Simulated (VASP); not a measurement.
# AlNi (Pm-3m) in VASP: single point with PBEsol

Aim: the single point of AlNi with PBEsol.

Everything below comes from runs of VASP 6.6.1. Logs are shortened: lines on timing, memory, paths and dates and some standing lists are left out, and cuts for length are marked.

## Step 1: The cell of the first run

It takes space group Pm-3m (No. 221, cubic). The conventional cell has a = 2.881 Å, b = 2.881 Å, c = 2.881 Å, α = 90.00°, β = 90.00°, γ = 90.00°. Within 3.3 Å of Al (site symmetry m-3m) lie 8 Ni at 2.50 Å and 6 Al at 2.88 Å. Ni (site symmetry m-3m) has 8 Al at 2.50 Å and 6 Ni at 2.88 Å within 3.3 Å.

## Step 2: Single point, PBEsol, collinear spin, zero start

INCAR reads:

```
SYSTEM = AlNi
PREC = Accurate
ENCUT = 600
EDIFF = 1E-6
ISMEAR = 0
SIGMA = 0.05
LREAL = .FALSE.
LASPH = .TRUE.
NELM = 200
ALGO = Normal
ISIF = 2
LWAVE = .FALSE.
LCHARG = .FALSE.
ISPIN = 2
MAGMOM = 0 0
LORBIT = 11
LMAXMIX = 4
GGA = PS
NBANDS = 18
GGA_COMPAT = .FALSE.
```

KPOINTS reads:

```
Automatic mesh
0
G
  12 12 12
  0 0 0
```

POSCAR reads:

```
AlNi
1.0
    2.8810000000      0.0000000000      0.0000000000
    0.0000000000      2.8810000000      0.0000000000
    0.0000000000      0.0000000000      2.8810000000
Al Ni
1 1
Direct
    0.0000000000      0.0000000000      0.0000000000
    0.5000000000      0.5000000000      0.5000000000
```

Potentials or basis: VASP PAW PBE potentials, release 64 (Al, Ni).

On the command line:

```sh
> cat potpaw_PBE.64/Al/POTCAR potpaw_PBE.64/Ni/POTCAR > POTCAR
> mpirun -np 1 vasp_std > vasp.out
```

OUTCAR:

```text
SYSTEM = AlNi
   PREC = Accurate
   ENCUT = 600
   EDIFF = 1E-6
   ISMEAR = 0
   LREAL = .FALSE.
   LASPH = .TRUE.
   NELM = 200
   ISIF = 2
   ISPIN = 2
   LORBIT = 11
   GGA = PS

 ion  position               nearest neighbor table
   1  0.000  0.000  0.000-   2 2.50   2 2.50   2 2.50   2 2.50   2 2.50   2 2.50   2 2.50   2 2.50

   2  0.500  0.500  0.500-   1 2.50   1 2.50   1 2.50   1 2.50   1 2.50   1 2.50   1 2.50   1 2.50

  LATTYP: Found a simple cubic cell.
 ALAT       =     2.8810000000

  Lattice vectors:

 A1 = (   2.8810000000,   0.0000000000,   0.0000000000)
 A2 = (   0.0000000000,   2.8810000000,   0.0000000000)
 A3 = (   0.0000000000,   0.0000000000,   2.8810000000)

Analysis of symmetry for initial positions (statically):
=====================================================================
 Subroutine PRICEL returns:
 Original cell was already a primitive cell.

 Routine SETGRP: Setting up the symmetry group for a
 simple cubic supercell.

 Subroutine GETGRP returns: Found 48 space group operations
 (whereof 48 operations were pure point group operations)
 out of a pool of 48 trial point group operations.

The static configuration has the point symmetry O_h .

Analysis of symmetry for dynamics (positions and initial velocities):
=====================================================================
 Subroutine PRICEL returns:
 Original cell was already a primitive cell.

 Routine SETGRP: Setting up the symmetry group for a
 simple cubic supercell.

 Subroutine GETGRP returns: Found 48 space group operations
 (whereof 48 operations were pure point group operations)
 out of a pool of 48 trial point group operations.

The dynamic configuration has the point symmetry O_h .

Analysis of structural, dynamic, and magnetic symmetry:
=====================================================================
 Subroutine PRICEL returns:
 Original cell was already a primitive cell.

 Routine SETGRP: Setting up the symmetry group for a
 simple cubic supercell.

 Subroutine GETGRP returns: Found 48 space group operations
 (whereof 48 operations were pure point group operations)
 out of a pool of 48 trial point group operations.

The overall configuration has the point symmetry O_h .

 Subroutine INISYM returns: Found 48 space group operations
 (whereof 48 operations are pure point group operations),
 and found     1 'primitive' translations

----------------------------------------------------------------------------------------

                                     Primitive cell

  volume of cell :      23.9128

  direct lattice vectors                    reciprocal lattice vectors
     2.881000000  0.000000000  0.000000000     0.347101701  0.000000000  0.000000000
     0.000000000  2.881000000  0.000000000     0.000000000  0.347101701  0.000000000
     0.000000000  0.000000000  2.881000000     0.000000000  0.000000000  0.347101701

  length of vectors
     2.881000000  2.881000000  2.881000000     0.347101701  0.347101701  0.347101701

  position of ions in fractional coordinates (direct lattice)
     0.000000000  0.000000000  0.000000000
     0.500000000  0.500000000  0.500000000

  ion indices of the primitive-cell ions
   primitive index   ion index
                 1           1
                 2           2

----------------------------------------------------------------------------------------

 KPOINTS: Automatic mesh

Automatic generation of k-mesh.
 Grid dimensions read from file:
 generate k-points for:   12   12   12

 Generating k-lattice:

  Cartesian coordinates                     Fractional coordinates (reciprocal lattice)
     0.028925142  0.000000000  0.000000000     0.083333333  0.000000000  0.000000000
     0.000000000  0.028925142  0.000000000     0.000000000  0.083333333  0.000000000
     0.000000000  0.000000000  0.028925142     0.000000000  0.000000000  0.083333333

  Length of vectors
     0.028925142  0.028925142  0.028925142

  Shift w.r.t. Gamma in fractional coordinates (k-lattice)
     0.000000000  0.000000000  0.000000000

 Subroutine IBZKPT returns following result:
 ===========================================

 Found     84 irreducible k-points:

 Following reciprocal coordinates:
            Coordinates               Weight
  0.000000  0.000000  0.000000      1.000000
  0.083333  0.000000  0.000000      6.000000
  0.166667  0.000000  0.000000      6.000000
  0.250000  0.000000  0.000000      6.000000
  0.333333  0.000000  0.000000      6.000000
  0.416667  0.000000  0.000000      6.000000
[... 16 lines left out ...]
  0.333333  0.333333  0.000000     12.000000
  0.416667  0.333333  0.000000     24.000000
 [... further k-points ...]
   k-points           NKPTS =     84   k-points in BZ     NKDIM =     84   number of bands    NBANDS=     18
   number of dos      NEDOS =    301   number of ions     NIONS =      2
   total plane-waves  NPLWV =  13824
   dimension x,y,z NGX =    24 NGY =   24 NGZ =   24
   dimension x,y,z NGXF=    48 NGYF=   48 NGZF=   48
   ions per type =               1   1
   NGX,Y,Z   is equivalent  to a cutoff of  13.85, 13.85, 13.85 a.u.
   NGXF,Y,Z  is equivalent  to a cutoff of  27.70, 27.70, 27.70 a.u.
 SYSTEM =  AlNi
   PREC   = accura    normal or accurate (medium, high low for compatibility)
   ISTART =      0    job   : 0-new  1-cont  2-samecut
   ICHARG =      2    charge: 1-file 2-atom 10-const
   ISPIN  =      2    spin polarized calculation?
   LNONCOLLINEAR =      F non collinear calculations
   LSORBIT =      F    spin-orbit coupling
   LASPH  =      T    aspherical Exc in radial PAW
   ENCUT  =  600.0 eV  44.10 Ry    6.64 a.u.   5.75  5.75  5.75*2*pi/ulx,y,z
   NELM   =    200;   NELMIN=  2; NELMDL= -5     # of ELM steps
   EDIFF  = 0.1E-05   stopping-criterion for ELM
   LREAL  =      F    real-space projection
   EDIFFG = 0.1E-04   stopping-criterion for IOM
   NSW    =      0    number of steps for IOM
   IBRION =     -1    ionic relax: 0-MD 1-quasi-New 2-CG
   NFREE  =      0    steps in history (QN), initial steepest desc. (CG)
   ISIF   =      2    stress and relaxation
   ISYM   =      2    0-nonsym 1-usesym 2-fastsym
   POTIM  = 0.5000    time-step for ionic-motion
   TEBEG  =    0.0;   TEEND  =   0.0 temperature during run
   PSTRESS=    0.0 pullay stress
   NELECT =      13.0000    total number of electrons
   NUPDOWN=      -1.0000    fix difference up-down
   EMIN   =  10.00;   EMAX   =-10.00  energy-range for DOS
   EFERMI =   0.00;   METHOD = LEGACY
   ISMEAR =     0;   SIGMA  =   0.05  broadening in eV -4-tet -1-fermi 0-gaus
   EFERMI_NEDOS =   21; number of points for ismear=-14 and -15
   IALGO  =     38    algorithm
   IMIX   =      4    mixing-type and parameters
     AMIX     =   0.40;   BMIX     =  1.00
     AMIX_MAG =   1.60;   BMIX_MAG =  1.00
  volume/ion in A,a.u.               =      11.96        80.69
  Fermi-wavevector in a.u.,A,eV,Ry     =   1.336122  2.524904 24.289410  1.785221
  Thomas-Fermi vector in A             =   2.464773
   LORBIT       =     11    0 simple, 1 ext, 2 COOP (PROOUT), +10 PAW based schemes
   GGA     = PS    functional components
   LHFCALC =     F    Hartree Fock is set to
   AEXX    =    0.0000 exact exchange contribution
   IVDW    =     0    specifies the selected vdW correction
   LEPSILON=     F    determine dielectric tensor
   LRPA    =     F    only Hartree local field effects (RPA)
 spin polarized calculation
 Gauss-broadening in eV      SIGMA  =   0.05
  energy-cutoff  :      600.00
  volume of cell :       23.91
 maximum number of plane-waves:       840
 NGX is ok and might be reduce to    24

 number of electron      13.0000015 magnetization       0.0000042

 number of electron      13.0000015 magnetization      -0.0000004

 Free energy of the ion-electron system (eV)
  ---------------------------------------------------
  ext. energy  EPLUGINS =         0.00000000
  ---------------------------------------------------
  free energy    TOTEN  =       -11.58035763 eV

  energy without entropy =      -11.57930177  energy(sigma->0) =      -11.57982970

 E-fermi :   9.9377     XC(G=0): -12.1660

 val. band max:        9.9334863975   @ k =   0.5000   0.4167   0.3333
 cond. band min:       9.9401219598   @ k =   0.3333   0.1667   0.0000
 fundamental gap:      0.0066355623
 Fermi energy:         9.9377294670

 spin component 1

 k-point     1 :       0.0000    0.0000    0.0000
  band No.  band energies     occupation
      1      -1.2340      1.00000
      2       6.6622      1.00000
      3       6.6622      1.00000
      4       8.3569      1.00000
      5       8.3569      1.00000
      6       8.3569      1.00000
[... 10 lines left out ...]
     17      33.2533      0.00000
     18      33.2533      0.00000
[... 463 lines left out ...]
 k-point    24 :       0.4167    0.3333    0.0000
  band No.  band energies     occupation
      1       3.4392      1.00000
      2       5.5512      1.00000
      3       7.0342      1.00000
      4       7.4939      1.00000
      5       7.8159      1.00000
      6       7.9581      1.00000
[... 10 lines left out ...]
     17      31.7465      0.00000
     18      34.3599      0.00000

 [... further k-points ...]

 spin component 2

 k-point     1 :       0.0000    0.0000    0.0000
  band No.  band energies     occupation
      1      -1.2340      1.00000
      2       6.6622      1.00000
      3       6.6622      1.00000
      4       8.3569      1.00000
      5       8.3569      1.00000
      6       8.3569      1.00000
[... 10 lines left out ...]
     17      33.2533      0.00000
     18      33.2533      0.00000
[... 463 lines left out ...]
 k-point    24 :       0.4167    0.3333    0.0000
  band No.  band energies     occupation
      1       3.4392      1.00000
      2       5.5512      1.00000
      3       7.0342      1.00000
      4       7.4939      1.00000
      5       7.8159      1.00000
      6       7.9581      1.00000
[... 10 lines left out ...]
     17      31.7465      0.00000
     18      34.3598      0.00000

 [... further k-points ...]

------------------------ aborting loop because EDIFF is reached ----------------------------------------

  FORCE on cell =-STRESS in cart. coord.  units (eV):
  Direction    XX          YY          ZZ          XY          YZ          ZX
  --------------------------------------------------------------------------------------
  -------------------------------------------------------------------------------------
  Total       -0.4809109     -0.4809109     -0.4809109      0.0000000      0.0000000     -0.0000000
  in kB      -32.2214791    -32.2214791    -32.2214791      0.0000000      0.0000000     -0.0000000
  external PRESSURE =     -32.2214791 kB  Pullay stress =       0.0000000 kB

 VOLUME and BASIS-vectors are now :
 -----------------------------------------------------------------------------
  energy-cutoff  :      600.00
  volume of cell :       23.91
      direct lattice vectors                 reciprocal lattice vectors
     2.881000000  0.000000000  0.000000000     0.347101701  0.000000000  0.000000000
     0.000000000  2.881000000  0.000000000     0.000000000  0.347101701  0.000000000
     0.000000000  0.000000000  2.881000000     0.000000000  0.000000000  0.347101701

 POSITION                                       TOTAL-FORCE (eV/Angst)
 -----------------------------------------------------------------------------------
      0.00000      0.00000      0.00000         0.000000      0.000000      0.000000
      1.44050      1.44050      1.44050         0.000000      0.000000      0.000000
 -----------------------------------------------------------------------------------
    total drift:                                0.000000      0.000000     -0.000000

  FREE ENERGIE OF THE ION-ELECTRON SYSTEM (eV)
  ---------------------------------------------------
  free  energy   TOTEN  =       -11.5803576286 eV

  energy  without entropy=      -11.5793017700  energy(sigma->0) =      -11.57982970

 total charge

# of ion       s       p       d       tot
------------------------------------------
    1        0.383   0.412   0.000   0.795
    2        0.481   0.519   8.478   9.478
--------------------------------------------------
tot          0.864   0.931   8.478  10.273

 magnetization (x)

# of ion       s       p       d       tot
------------------------------------------
    1        0.000  -0.000   0.000  -0.000
    2       -0.000  -0.000   0.000   0.000
--------------------------------------------------
tot          0.000  -0.000   0.000   0.000
```

Wall time 43 s (1 thread of Intel Xeon 8481C, shared host); peak memory 0.2 GiB.

Results:

| Quantity | Value |
| --- | --- |
| Free energy | -11.5804 eV |
| Pressure | -3.2 GPa |
| Net moment | 0.00 μB per cell |
| Valence electrons inside the program's atomic spheres | Al 0.80; Ni 9.48 |

Caveat: the cell stands under tension; no moment was typed at the start, so none could form; the PAW data sets were made with another functional, which shifts forces and pressure a little.
